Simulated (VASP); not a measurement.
Here is a VASP 6.6.1 calculation.

INCAR

```
SYSTEM = BeHg
PREC = Accurate
ENCUT = 600
EDIFF = 1E-7
ISMEAR = 0
SIGMA = 0.1
LREAL = .False.
LASPH = .True.
NELM = 100
ALGO = Fast
ISIF = 3
LWAVE = .False.
LCHARG = .False.
GGA = PE
IBRION = 2
NSW = 100
EDIFFG = -0.01
```

KPOINTS

```
Automatic mesh
0
Gamma
  18 18 18
  0 0 0
```

File POSCAR:

```
BeHg
1.0
    1.7171577094      0.9914014658      3.2927547074
   -1.7171577094      0.9914014658      3.2927547074
    0.0000000000     -1.9828029316      3.2927547074
Be Hg
1 1
Direct
    0.0000000000      0.0000000000      0.0000000000
    0.5000000000      0.5000000000      0.5000000000
```

Potentials or basis: VASP PAW PBE potentials, release 64 (Be, Hg).

Run with:

```bash
$ cat potpaw_PBE.64/Be/POTCAR potpaw_PBE.64/Hg/POTCAR > POTCAR
$ mpirun -np 1 vasp_std > vasp.out
```

Task: Predict the band gap on the k mesh.

Result: Zero (bands 7 and 8 overlap by 2.92 eV).

Task: Predict the relaxed volume.

Result: 16.39 Å³/atom.

Task: Predict the space group after relaxing (to 0.1 Å).

Result: R-3m (No. 166).

Step by step:
```tsv
step	energy change (eV)	largest force (eV/Å)	pressure (GPa)	volume (Å³)
1	0.0000	0.0000	0.18	33.63
2	-0.0026	0.0000	-0.06	33.72
3	-0.0085	0.0000	-0.84	33.98
4	-0.0153	0.0000	-2.23	34.45
5	-0.0165	0.0000	-2.22	34.41
6	-0.0198	0.0000	-2.13	34.30
7	-0.0264	0.0000	-1.90	34.06
8	-0.0361	0.0000	-1.37	33.55
9	-0.0327	0.0000	0.39	32.41
10	-0.0402	0.0000	-0.97	33.22
11	-0.0406	0.0000	-0.69	33.03
12	-0.0406	0.0000	-0.82	33.11
13	-0.0407	0.0000	-0.78	33.08
14	-0.0413	0.0000	-0.48	32.96
15	-0.0415	0.0000	-0.16	32.85
16	-0.0415	0.0000	-0.18	32.86
17	-0.0415	0.0000	-0.21	32.87
18	-0.0415	0.0000	-0.15	32.84
19	-0.0416	0.0000	-0.06	32.79
```

Caveat: spin-orbit coupling is left out, which moves the levels of the heavy elements.

Time and hardware: the PBE cell relaxation behind this (2 atoms in its input) took 29 min of wall time on one MPI rank of Intel Xeon Platinum 8259CL (Skylake/Cascade Lake). The host was shared with other jobs, which can slow a run.
